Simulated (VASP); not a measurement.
# Ta (Fd-3m) in VASP: a series of runs

Ta is run at these levels: PBE; tasks: single point.

All numbers are computed with VASP 6.6.1; they aren't measurements. Logs are shortened: lines on timing, memory, paths and dates and some standing lists are left out, and cuts for length are marked.

## (1) The cell of the first run

It takes space group Fd-3m (No. 227, cubic). The conventional cell has a = 6.003 Å, b = 6.003 Å, c = 6.003 Å, α = 90.00°, β = 90.00°, γ = 90.00°. Within 3.4 Å of Ta (site symmetry -43m) lie 4 Ta at 2.60 Å.

## (2) Single point, PBE (volume scaled by 0.95)

Input file INCAR:

```
SYSTEM = Ta
ALGO = Normal
EDIFF = 1E-6
ENCUT = 520
GGA = PE
ISIF = 2
ISMEAR = -1
LASPH = .TRUE.
LCHARG = .FALSE.
LREAL = .FALSE.
LWAVE = .FALSE.
NBANDS = 18
NELM = 60
PREC = Accurate
SIGMA = 0.03
```

Input file KPOINTS:

```
k-points
0
G
  9 9 9
  0 0 0
```

Input file POSCAR:

```
Ta
1.0
    0.0000000000      3.0015388741      3.0015388741
    3.0015388741      0.0000000000      3.0015388741
    3.0015388741      3.0015388741      0.0000000000
Ta
2
Direct
    0.0000000000      0.0000000000      0.0000000000
    0.2500000000      0.2500000000      0.2500000000
```

Potentials or basis: VASP PAW PBE potentials, release 64 (Ta_pv).

Launch:

```console
> cat potpaw_PBE.64/Ta_pv/POTCAR > POTCAR
> mpirun -np 1 vasp_std > vasp.out
```

OUTCAR:

```text
SYSTEM = Ta
   EDIFF = 1E-6
   ENCUT = 520
   GGA = PE
   ISIF = 2
   ISMEAR = -1
   LASPH = .TRUE.
   LREAL = .FALSE.
   NELM = 60
   PREC = Accurate

 ion  position               nearest neighbor table
   1  0.000  0.000  0.000-   2 2.60   2 2.60   2 2.60   2 2.60
   2  0.250  0.250  0.250-   1 2.60   1 2.60   1 2.60   1 2.60

  LATTYP: Found a face centered cubic cell.
 ALAT       =     6.0030777482

  Lattice vectors:

 A1 = (   0.0000000000,   3.0015388741,   3.0015388741)
 A2 = (   3.0015388741,   0.0000000000,   3.0015388741)
 A3 = (   3.0015388741,   3.0015388741,   0.0000000000)

Analysis of symmetry for initial positions (statically):
=====================================================================
 Subroutine PRICEL returns:
 Original cell was already a primitive cell.

 Routine SETGRP: Setting up the symmetry group for a
 face centered cubic supercell.

 Subroutine GETGRP returns: Found 48 space group operations
 (whereof 24 operations were pure point group operations)
 out of a pool of 48 trial point group operations.

The static configuration has the point symmetry T_d .
 The point group associated with its full space group is O_h .

Analysis of symmetry for dynamics (positions and initial velocities):
=====================================================================
 Subroutine PRICEL returns:
 Original cell was already a primitive cell.

 Routine SETGRP: Setting up the symmetry group for a
 face centered cubic supercell.

 Subroutine GETGRP returns: Found 48 space group operations
 (whereof 24 operations were pure point group operations)
 out of a pool of 48 trial point group operations.

The dynamic configuration has the point symmetry T_d .
 The point group associated with its full space group is O_h .

 Subroutine INISYM returns: Found 48 space group operations
 (whereof 24 operations are pure point group operations),
 and found     1 'primitive' translations

----------------------------------------------------------------------------------------

                                     Primitive cell

  volume of cell :      54.0831

  direct lattice vectors                    reciprocal lattice vectors
     0.000000000  3.001538874  3.001538874    -0.166581217  0.166581217  0.166581217
     3.001538874  0.000000000  3.001538874     0.166581217 -0.166581217  0.166581217
     3.001538874  3.001538874  0.000000000     0.166581217  0.166581217 -0.166581217

  length of vectors
     4.244816984  4.244816984  4.244816984     0.288527132  0.288527132  0.288527132

  position of ions in fractional coordinates (direct lattice)
     0.000000000  0.000000000  0.000000000
     0.250000000  0.250000000  0.250000000

  ion indices of the primitive-cell ions
   primitive index   ion index
                 1           1
                 2           2

----------------------------------------------------------------------------------------

 KPOINTS: k-points

Automatic generation of k-mesh.
 Grid dimensions read from file:
 generate k-points for:    9    9    9

 Generating k-lattice:

  Cartesian coordinates                     Fractional coordinates (reciprocal lattice)
    -0.018509024  0.018509024  0.018509024     0.111111111  0.000000000  0.000000000
     0.018509024 -0.018509024  0.018509024     0.000000000  0.111111111  0.000000000
     0.018509024  0.018509024 -0.018509024     0.000000000  0.000000000  0.111111111

  Length of vectors
     0.032058570  0.032058570  0.032058570

  Shift w.r.t. Gamma in fractional coordinates (k-lattice)
     0.000000000  0.000000000  0.000000000

 Subroutine IBZKPT returns following result:
 ===========================================

 Found     35 irreducible k-points:

 Following reciprocal coordinates:
            Coordinates               Weight
  0.000000  0.000000  0.000000      1.000000
  0.111111  0.000000  0.000000      8.000000
  0.222222  0.000000  0.000000      8.000000
  0.333333  0.000000  0.000000      8.000000
  0.444444  0.000000  0.000000      8.000000
  0.111111  0.111111  0.000000      6.000000
[... 16 lines left out ...]
 -0.333333  0.333333  0.000000     12.000000
  0.444444  0.444444  0.000000      6.000000
 [... further k-points ...]
   k-points           NKPTS =     35   k-points in BZ     NKDIM =     35   number of bands    NBANDS=     18
   number of dos      NEDOS =    301   number of ions     NIONS =      2
   total plane-waves  NPLWV =  32768
   dimension x,y,z NGX =    32 NGY =   32 NGZ =   32
   dimension x,y,z NGXF=    64 NGYF=   64 NGZF=   64
   ions per type =               2
   NGX,Y,Z   is equivalent  to a cutoff of  12.53, 12.53, 12.53 a.u.
   NGXF,Y,Z  is equivalent  to a cutoff of  25.07, 25.07, 25.07 a.u.
 SYSTEM =  Ta
   PREC   = accura    normal or accurate (medium, high low for compatibility)
   ISTART =      0    job   : 0-new  1-cont  2-samecut
   ICHARG =      2    charge: 1-file 2-atom 10-const
   ISPIN  =      1    spin polarized calculation?
   LNONCOLLINEAR =      F non collinear calculations
   LSORBIT =      F    spin-orbit coupling
   LASPH  =      T    aspherical Exc in radial PAW
   ENCUT  =  520.0 eV  38.22 Ry    6.18 a.u.   7.89  7.89  7.89*2*pi/ulx,y,z
   NELM   =     60;   NELMIN=  2; NELMDL= -5     # of ELM steps
   EDIFF  = 0.1E-05   stopping-criterion for ELM
   LREAL  =      F    real-space projection
   EDIFFG = 0.1E-04   stopping-criterion for IOM
   NSW    =      0    number of steps for IOM
   IBRION =     -1    ionic relax: 0-MD 1-quasi-New 2-CG
   NFREE  =      0    steps in history (QN), initial steepest desc. (CG)
   ISIF   =      2    stress and relaxation
   ISYM   =      2    0-nonsym 1-usesym 2-fastsym
   POTIM  = 0.5000    time-step for ionic-motion
   TEBEG  =    0.0;   TEEND  =   0.0 temperature during run
   PSTRESS=    0.0 pullay stress
   NELECT =      22.0000    total number of electrons
   NUPDOWN=      -1.0000    fix difference up-down
   EMIN   =  10.00;   EMAX   =-10.00  energy-range for DOS
   EFERMI =   0.00;   METHOD = LEGACY
   ISMEAR =    -1;   SIGMA  =   0.03  broadening in eV -4-tet -1-fermi 0-gaus
   EFERMI_NEDOS =   21; number of points for ismear=-14 and -15
   IALGO  =     38    algorithm
   IMIX   =      4    mixing-type and parameters
     AMIX     =   0.40;   BMIX     =  1.00
     AMIX_MAG =   1.60;   BMIX_MAG =  1.00
  volume/ion in A,a.u.               =      27.04       182.49
  Fermi-wavevector in a.u.,A,eV,Ry     =   1.213003  2.292243 20.019278  1.471375
  Thomas-Fermi vector in A             =   2.348469
   LORBIT       =      0    0 simple, 1 ext, 2 COOP (PROOUT), +10 PAW based schemes
   GGA     = PE    functional components
   LHFCALC =     F    Hartree Fock is set to
   AEXX    =    0.0000 exact exchange contribution
   IVDW    =     0    specifies the selected vdW correction
   LEPSILON=     F    determine dielectric tensor
   LRPA    =     F    only Hartree local field effects (RPA)
 non-spin polarized calculation
  energy-cutoff  :      520.00
  volume of cell :       54.08
 maximum number of plane-waves:      1469
   NGX = 15   NGY = 15   NGZ = 15

 number of electron      21.9999997 magnetization

 Free energy of the ion-electron system (eV)
  ---------------------------------------------------
  ext. energy  EPLUGINS =         0.00000000
  ---------------------------------------------------
  free energy    TOTEN  =       -17.82963296 eV

  energy without entropy =      -17.81730895  energy(sigma->0) =      -17.82347096

 E-fermi :   2.2839     XC(G=0): -10.2305

 val. band max:        2.2768799980   @ k =   0.4444   0.2222   0.0000
 cond. band min:       2.2943722245   @ k =  -0.4444   0.3333   0.1111
 fundamental gap:      0.0174922266
 Fermi energy:         2.2838640825

 k-point     1 :       0.0000    0.0000    0.0000
  band No.  band energies     occupation
      1     -31.8305      2.00000
      2     -31.8305      2.00000
      3     -31.8305      2.00000
      4     -30.9208      2.00000
      5     -30.9208      2.00000
      6     -30.9208      2.00000
[... 10 lines left out ...]
     17       8.4175      0.00000
     18      12.3961      0.00000

 k-point     2 :       0.1111    0.0000    0.0000
  band No.  band energies     occupation
      1     -31.8435      2.00000
      2     -31.8435      2.00000
      3     -31.8292      2.00000
      4     -30.9241      2.00000
      5     -30.9068      2.00000
      6     -30.9068      2.00000
[... 10 lines left out ...]
     17       8.3679      0.00000
     18      12.0991      0.00000

 k-point     3 :       0.2222    0.0000    0.0000
  band No.  band energies     occupation
      1     -31.8748      2.00000
      2     -31.8748      2.00000
      3     -31.8264      2.00000
      4     -30.9320      2.00000
      5     -30.8731      2.00000
      6     -30.8731      2.00000
[... 10 lines left out ...]
     17       8.1939      0.00000
     18      11.2942      0.00000

 k-point     4 :       0.3333    0.0000    0.0000
  band No.  band energies     occupation
      1     -31.9080      2.00000
      2     -31.9080      2.00000
      3     -31.8240      2.00000
      4     -30.9398      2.00000
      5     -30.8371      2.00000
      6     -30.8371      2.00000
[... 375 lines left out ...]
      4     -31.2621      2.00000
      5     -30.7319      2.00000
      6     -30.6958      2.00000
[... 10 lines left out ...]
     17       7.4444      0.00000
     18       7.9888      0.00000

 k-point    23 :      -0.3333    0.3333    0.0000
  band No.  band energies     occupation
      1     -32.0518      2.00000
      2     -31.9819      2.00000
      3     -31.5651      2.00000
      4     -31.2054      2.00000
      5     -30.7567      2.00000
      6     -30.6925      2.00000
[... 10 lines left out ...]
     17       7.9804      0.00000
     18       8.2551      0.00000

 k-point    24 :       0.4444    0.4444    0.0000
  band No.  band energies     occupation
      1     -32.0275      2.00000
      2     -32.0275      2.00000
      3     -31.4701      2.00000
      4     -31.3137      2.00000
      5     -30.7073      2.00000
      6     -30.7073      2.00000
[... 10 lines left out ...]
     17       8.1461      0.00000
     18       8.1488      0.00000

 [... further k-points ...]

------------------------ aborting loop because EDIFF is reached ----------------------------------------

  FORCE on cell =-STRESS in cart. coord.  units (eV):
  Direction    XX          YY          ZZ          XY          YZ          ZX
  --------------------------------------------------------------------------------------
  -------------------------------------------------------------------------------------
  Total        1.3426687      1.3426687      1.3426687      0.0000000     -0.0000000     -0.0000000
  in kB       39.7756729     39.7756729     39.7756729      0.0000000     -0.0000000     -0.0000000
  external PRESSURE =      39.7756729 kB  Pullay stress =       0.0000000 kB

 VOLUME and BASIS-vectors are now :
 -----------------------------------------------------------------------------
  energy-cutoff  :      520.00
  volume of cell :       54.08
      direct lattice vectors                 reciprocal lattice vectors
     0.000000000  3.001538874  3.001538874    -0.166581217  0.166581217  0.166581217
     3.001538874  0.000000000  3.001538874     0.166581217 -0.166581217  0.166581217
     3.001538874  3.001538874  0.000000000     0.166581217  0.166581217 -0.166581217

 POSITION                                       TOTAL-FORCE (eV/Angst)
 -----------------------------------------------------------------------------------
      0.00000      0.00000      0.00000        -0.000000     -0.000000     -0.000000
      1.50077      1.50077      1.50077         0.000000      0.000000      0.000000
 -----------------------------------------------------------------------------------
    total drift:                               -0.000000      0.000000      0.000000

  FREE ENERGIE OF THE ION-ELECTRON SYSTEM (eV)
  ---------------------------------------------------
  free  energy   TOTEN  =       -17.8296329623 eV

  energy  without entropy=      -17.8173089508  energy(sigma->0) =      -17.82347096
```

Wall time 34 s (1 thread of Intel Xeon 8259CL, shared host); peak memory 0.18 GiB.

Results:

| Property | Result |
| --- | --- |
| Free energy | -17.8296 eV |
| Pressure | 4.0 GPa |
| Band gap on the k mesh | zero (band 11 reaches 2.64 eV, above the bottom of band 12 at 1.99 eV) |

Levels at points of the mesh, in eV from the Fermi level:
| k point | band 8 | band 9 | band 10 | band 11 | band 12 | band 13 | band 14 | band 15 |
| --- | --- | --- | --- | --- | --- | --- | --- | --- |
| (0.00, 0.00, 0.00) | -1.07 | -1.07 | -0.29 | -0.29 | -0.29 | 2.11 | 2.11 | 2.11 |

Caveat: the cell differs from its parent crystal (volume scaled by 0.95); spin-orbit coupling is left out, which moves the levels of the heavy elements.

## (3) Single point, PBE (volume scaled by 0.975)

Input file INCAR:

```
PREC     = Accurate       # precision mode
ENCUT    = 520            # plane-wave cutoff, eV
EDIFF    = 1E-7           # SCF threshold, eV
ISMEAR   = -1             # smearing method
SIGMA    = 0.03           # smearing width, eV
LREAL    = F              # projectors in reciprocal space
LASPH    = T              # aspherical terms in the spheres
NELM     = 60             # most SCF steps
ALGO     = Normal         # electronic algorithm
ISIF     = 2              # what is computed and relaxed
LWAVE    = F              # write WAVECAR
LCHARG   = F              # write CHGCAR
GGA      = PE             # functional
NBANDS   = 18             # bands
```

Input file KPOINTS:

```
Automatic mesh
0
Gamma
  9 9 9
```

Input file POSCAR:

```
Ta
1.0
    0.0000000000      3.0276405223      3.0276405223
    3.0276405223      0.0000000000      3.0276405223
    3.0276405223      3.0276405223      0.0000000000
Ta
2
Direct
    0.0000000000      0.0000000000      0.0000000000
    0.2500000000      0.2500000000      0.2500000000
```

Potentials or basis: VASP PAW PBE potentials, release 64 (Ta_pv).

Launch:

```console
> cat potpaw_PBE.64/Ta_pv/POTCAR > POTCAR
> mpirun -np 1 vasp_std > vasp.out
```

Run time: 41 s. Hardware: 1 thread of Intel Xeon 8259CL, shared host; peak memory 0.18 GiB.

It converged, with:

```
Free energy            : -17.8561 eV
Pressure               : 1.9 GPa
Band gap on the k mesh : zero (band 11 reaches 2.49 eV, above the bottom of band 12 at 1.85 eV)
```

Levels at points of the mesh, in eV from the Fermi level:
```csv
k point,band 7,band 8,band 9,band 10,band 11,band 12,band 13,band 14,band 15,band 16
"(0.00, 0.00, 0.00)",-5.64,-1.00,-1.00,-0.29,-0.29,-0.29,2.06,2.06,2.06,5.96
```

Caveat: the cell differs from its parent crystal (volume scaled by 0.975); spin-orbit coupling is left out, which moves the levels of the heavy elements.

## (4) Single point, PBE

This run uses another cell than the first one, of 28.46 Å³/atom, 1.053 times its volume.

Input file INCAR:

```
SYSTEM = Ta
ALGO     = Normal         ! electronic algorithm
EDIFF    = 1E-6           ! SCF threshold, eV
ENCUT    = 520            ! plane-wave cutoff, eV
GGA      = PE             ! functional
ISIF     = 2              ! what is computed and relaxed
ISMEAR   = -1             ! smearing method
LASPH    = .TRUE.         ! aspherical terms in the spheres
LCHARG   = .FALSE.        ! write CHGCAR
LREAL    = .FALSE.        ! projectors in reciprocal space
LWAVE    = .FALSE.        ! write WAVECAR
NBANDS   = 18             ! bands
NELM     = 80             ! most SCF steps
PREC     = Accurate       ! precision mode
SIGMA    = 0.03           ! smearing width, eV
```

Input file KPOINTS:

```
k-points
0
G
  9 9 9
  0 0 0
```

Input file POSCAR:

```
Ta
1.0
    0.0000000000      3.0532997162      3.0532997162
    3.0532997162      0.0000000000      3.0532997162
    3.0532997162      3.0532997162      0.0000000000
Ta
2
Direct
    0.0000000000      0.0000000000      0.0000000000
    0.2500000000      0.2500000000      0.2500000000
```

Launch:

```console
> cat potpaw_PBE.64/Ta_pv/POTCAR > POTCAR
> mpirun -np 1 vasp_std > vasp.out
```

Wall time 34 s (1 thread of Intel Xeon 8259CL, shared host); peak memory 0.18 GiB.

The run converged. Its results:

```
Free energy            : -17.8649 eV
Pressure               : 0.0 GPa
Band gap on the k mesh : zero (band 11 reaches 2.36 eV, above the bottom of band 12 at 1.70 eV)
```

Levels at points of the mesh, in eV from the Fermi level:
| k point | band 9 | band 10 | band 11 | band 12 | band 13 | band 14 |
| --- | --- | --- | --- | --- | --- | --- |
| (0.00, 0.00, 0.00) | -0.95 | -0.29 | -0.29 | -0.29 | 2.01 | 2.01 |

Caveat: spin-orbit coupling is left out, which moves the levels of the heavy elements.

## (5) Overview

```csv
cell,gap on the mesh (eV),pressure (GPa)
"a = 4.245 Å, angles 60.0°, 2 atoms",none,4.0
"a = 4.282 Å, angles 60.0°, 2 atoms",none,1.9
"a = 4.318 Å, angles 60.0°, 2 atoms",none,0.0
```

Alike in all rows: task single point; level PBE; potentials or basis VASP PAW PBE potentials, release 64 (Ta_pv); no spin polarisation; k mesh 9 × 9 × 9; cutoff (eV) 520; smearing fermi-dirac 0.03 eV.

Caveats: spin-orbit coupling is left out, which moves the levels of the heavy elements.

Absolute energies hang on the potentials; compare differences alone.
